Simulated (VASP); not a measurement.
# Si3Ge (P-4m2) in VASP: single point with HSE06

Aim: the single point of Si3Ge with HSE06.

Everything below comes from runs of VASP 6.6.1. Logs are shortened: lines on timing, memory, paths and dates and some standing lists are left out, and cuts for length are marked.

**1. The cell of the first run**

The structure is tetragonal, space group P-4m2 (No. 115). Conventional cell: a = 3.888 Å, b = 3.888 Å, c = 5.484 Å, α = 90.00°, β = 90.00°, γ = 90.00°. Within 3.1 Å of Si (site symmetry 2mm) lie 2 Si at 2.36 Å and 2 Ge at 2.39 Å. Si (site symmetry -4m2) has 4 Si at 2.36 Å within 3.1 Å. Within 3.2 Å of Ge (site symmetry -4m2) lie 4 Si at 2.39 Å.

**2. Single point, HSE06**

File POSCAR:

```
Si3Ge
1.0
    3.8880966193      0.0000000000      0.0000000000
    0.0000000000      3.8880966193      0.0000000000
    0.0000000000      0.0000000000      5.4836775956
Si Ge
3 1
Direct
    0.5000000000      0.0000000000      0.7548774917
    0.5000000000      0.5000000000      0.0000000000
    0.0000000000      0.5000000000      0.2451225083
    0.0000000000      0.0000000000      0.5000000000
```

File INCAR.step1:

```
PREC = Accurate
ENCUT = 520
EDIFF = 1E-5
ISMEAR = 0
SIGMA = 0.01
LREAL = False
LASPH = True
NELM = 80
ALGO = Normal
ISIF = 2
LWAVE = True
LCHARG = False
NBANDS = 21
GGA = PE
```

File INCAR.step2:

```
PREC = Accurate
ENCUT = 520
EDIFF = 1E-7
ISMEAR = 0
SIGMA = 0.01
LREAL = False
LASPH = True
NELM = 80
ALGO = Normal
ISIF = 2
LWAVE = False
LCHARG = False
GGA = PE
LHFCALC = True
HFSCREEN = 0.2079
PRECFOCK = Normal
NBANDS = 21
ISTART = 1
```

File KPOINTS:

```
Automatic mesh
0
Gamma
  4 4 4
```

Potentials or basis: VASP PAW PBE potentials, release 64 (Si, Ge_d).

Command:

```bash
$ cat potpaw_PBE.64/Si/POTCAR potpaw_PBE.64/Ge_d/POTCAR > POTCAR
$ cp INCAR.step1 INCAR
$ mpirun -np 1 vasp_std > vasp.out
$ cp INCAR.step2 INCAR
$ mpirun -np 1 vasp_std > vasp.out
```

OUTCAR:

```text
PREC = Accurate
   ENCUT = 520
   EDIFF = 1E-7
   ISMEAR = 0
   LREAL = False
   LASPH = True
   NELM = 80
   ISIF = 2
   GGA = PE
   LHFCALC = True
   HFSCREEN = 0.2079
   PRECFOCK = Normal
   ISTART = 1

 ion  position               nearest neighbor table
   1  0.500  0.000  0.755-   2 2.36   2 2.36   4 2.39   4 2.39
   2  0.500  0.500  0.000-   1 2.36   3 2.36   1 2.36   3 2.36
   3  0.000  0.500  0.245-   2 2.36   2 2.36   4 2.39   4 2.39
   4  0.000  0.000  0.500-   1 2.39   3 2.39   3 2.39   1 2.39

  LATTYP: Found a simple tetragonal cell.
 ALAT       =     3.8880966193
 C/A-ratio  =     1.4103758555

  Lattice vectors:

 A1 = (   3.8880966193,   0.0000000000,   0.0000000000)
 A2 = (   0.0000000000,   3.8880966193,   0.0000000000)
 A3 = (   0.0000000000,   0.0000000000,   5.4836775956)

Analysis of symmetry for initial positions (statically):
=====================================================================
 Subroutine PRICEL returns:
 Original cell was already a primitive cell.

 Routine SETGRP: Setting up the symmetry group for a
 simple tetragonal supercell.

 Subroutine GETGRP returns: Found  8 space group operations
 (whereof  8 operations were pure point group operations)
 out of a pool of 16 trial point group operations.

The static configuration has the point symmetry D_2d.

Analysis of symmetry for dynamics (positions and initial velocities):
=====================================================================
 Subroutine PRICEL returns:
 Original cell was already a primitive cell.

 Routine SETGRP: Setting up the symmetry group for a
 simple tetragonal supercell.

 Subroutine GETGRP returns: Found  8 space group operations
 (whereof  8 operations were pure point group operations)
 out of a pool of 16 trial point group operations.

The dynamic configuration has the point symmetry D_2d.

 Subroutine INISYM returns: Found  8 space group operations
 (whereof  8 operations are pure point group operations),
 and found     1 'primitive' translations

----------------------------------------------------------------------------------------

                                     Primitive cell

  volume of cell :      82.8984

[... 88 lines left out ...]
   NSW    =      0    number of steps for IOM
   IBRION =     -1    ionic relax: 0-MD 1-quasi-New 2-CG
   NFREE  =      0    steps in history (QN), initial steepest desc. (CG)
   ISIF   =      2    stress and relaxation
   ISYM   =      3    0-nonsym 1-usesym 2-fastsym
   POTIM  = 0.5000    time-step for ionic-motion
   TEBEG  =    0.0;   TEEND  =   0.0 temperature during run
   PSTRESS=    0.0 pullay stress
   NELECT =      26.0000    total number of electrons
   NUPDOWN=      -1.0000    fix difference up-down
   EMIN   =  10.00;   EMAX   =-10.00  energy-range for DOS
   EFERMI =   0.00;   METHOD = LEGACY
   ISMEAR =     0;   SIGMA  =   0.01  broadening in eV -4-tet -1-fermi 0-gaus
   EFERMI_NEDOS =   21; number of points for ismear=-14 and -15
   IALGO  =     38    algorithm
   IMIX   =      1    mixing-type and parameters
     AMIX     =   0.40;   BMIX     =  1.00
     AMIX_MAG =   1.60;   BMIX_MAG =  1.00
  volume/ion in A,a.u.               =      20.72       139.86
  Fermi-wavevector in a.u.,A,eV,Ry     =   1.112288  2.101920 16.832920  1.237185
  Thomas-Fermi vector in A             =   2.248861
   LORBIT       =      0    0 simple, 1 ext, 2 COOP (PROOUT), +10 PAW based schemes
   GGA     = PE    functional components
   LHFCALC =     T    Hartree Fock is set to
   PRECFOCK=normal    Normal, Fast or Accurate (Low or Medium for compatibility)
   ENCUT4O =  -1.0   cutoff for four orbital integrals eV
   NKREDX  =     1    reduce k-point grid by
   NKREDY  =     1    reduce k-point grid by
   NKREDZ  =     1    reduce k-point grid by
   AEXX    =    0.2500 exact exchange contribution
   HFSCREEN=    0.2079 screening length (either q_TF or 0.3 A-1)
   HFSCREENC=   0.2079 screening length for correlation (either q_TF or 0.3 A-1)
   ENCUTFOCK=  -1.0 apply spherical cutoff to Coloumb kernel
   IVDW    =     0    specifies the selected vdW correction
   LEPSILON=     F    determine dielectric tensor
   LRPA    =     F    only Hartree local field effects (RPA)
 non-spin polarized calculation
 Gauss-broadening in eV      SIGMA  =   0.01
  energy-cutoff  :      520.00
  volume of cell :       82.90
 maximum number of plane-waves:      2248
 NGX is ok and might be reduce to    30
  NGX = 24; NGY = 24; NGZ = 32

 number of electron      26.0000021 magnetization

 Free energy of the ion-electron system (eV)
  ---------------------------------------------------
  ext. energy  EPLUGINS =         0.00000000
  ---------------------------------------------------
  free energy    TOTEN  =       -24.00693939 eV

  energy without entropy =      -24.00693939  energy(sigma->0) =      -24.00693939

 E-fermi :   5.2733     XC(G=0):  -7.9439

 val. band max:        5.2289413562   @ k =   0.0000   0.0000   0.0000
 cond. band min:       6.1902877611   @ k =   0.5000   0.5000   0.0000
 fundamental gap:      0.9613464049
 Fermi energy:         5.2733153061

 k-point     1 :       0.0000    0.0000    0.0000
  band No.  band energies     occupation
      1     -22.0517      2.00000
      2     -22.0477      2.00000
      3     -22.0477      2.00000
      4     -22.0260      2.00000
      5     -22.0151      2.00000
      6      -8.2415      2.00000
[... 421 lines left out ...]
     20      11.2310      0.00000
     21      11.2310      0.00000

------------------------ aborting loop because EDIFF is reached ----------------------------------------

  FORCE on cell =-STRESS in cart. coord.  units (eV):
  Direction    XX          YY          ZZ          XY          YZ          ZX
  --------------------------------------------------------------------------------------
  -------------------------------------------------------------------------------------
  Total        0.1271313      0.1271313     -0.4109900      0.0000000      0.0000000     -0.0000000
  in kB        2.4570681      2.4570681     -7.9432058      0.0000000      0.0000000     -0.0000000
  external PRESSURE =      -1.0096899 kB  Pullay stress =       0.0000000 kB

 VOLUME and BASIS-vectors are now :
 -----------------------------------------------------------------------------
  energy-cutoff  :      520.00
  volume of cell :       82.90
      direct lattice vectors                 reciprocal lattice vectors
     3.888096619  0.000000000  0.000000000     0.257195255  0.000000000  0.000000000
     0.000000000  3.888096619  0.000000000     0.000000000  0.257195255  0.000000000
     0.000000000  0.000000000  5.483677596     0.000000000  0.000000000  0.182359372

 POSITION                                       TOTAL-FORCE (eV/Angst)
 -----------------------------------------------------------------------------------
      1.94405      0.00000      4.13950        -0.000000      0.000000      0.047062
      1.94405      1.94405      0.00000         0.000000      0.000000      0.000000
      0.00000      1.94405      1.34417        -0.000000      0.000000     -0.047062
      0.00000      0.00000      2.74184        -0.000000      0.000000      0.000000
 -----------------------------------------------------------------------------------
    total drift:                               -0.000002     -0.000001      0.000002

  FREE ENERGIE OF THE ION-ELECTRON SYSTEM (eV)
  ---------------------------------------------------
  free  energy   TOTEN  =       -24.0069393894 eV

  energy  without entropy=      -24.0069393894  energy(sigma->0) =      -24.00693939
```

OUTCAR.step1:

```text
PREC = Accurate
   ENCUT = 520
   EDIFF = 1E-5
   ISMEAR = 0
   LREAL = False
[... 653 lines left out ...]
      1.94405      0.00000      4.13950         0.000000     -0.000000      0.097629
      1.94405      1.94405      0.00000         0.000000      0.000000      0.000000
      0.00000      1.94405      1.34417        -0.000000     -0.000000     -0.097629
      0.00000      0.00000      2.74184         0.000000     -0.000000      0.000000
 -----------------------------------------------------------------------------------
    total drift:                                0.000000      0.000000      0.000000

  FREE ENERGIE OF THE ION-ELECTRON SYSTEM (eV)
  ---------------------------------------------------
  free  energy   TOTEN  =       -20.5879242176 eV

  energy  without entropy=      -20.5879242176  energy(sigma->0) =      -20.58792422
```

Wall time 69 min (1 thread of Intel Xeon Platinum 8375C at 2.90GHz (Ice Lake), shared host); peak memory 0.32 GiB.

Results:

```
Free energy            : -24.0069 eV
Pressure               : -0.1 GPa
Largest force          : 0.047 eV/Å
Band gap on the k mesh : 0.96 eV (least direct gap 1.23 eV)
```

Forces in eV/Å, atoms in the order of the input:
```
Si   0.000  0.000  0.047
Si   0.000  0.000  0.000
Si   0.000  0.000 -0.047
Ge   0.000  0.000  0.000
```

Caveat: the PAW data sets were made with another functional, which shifts forces and pressure a little.
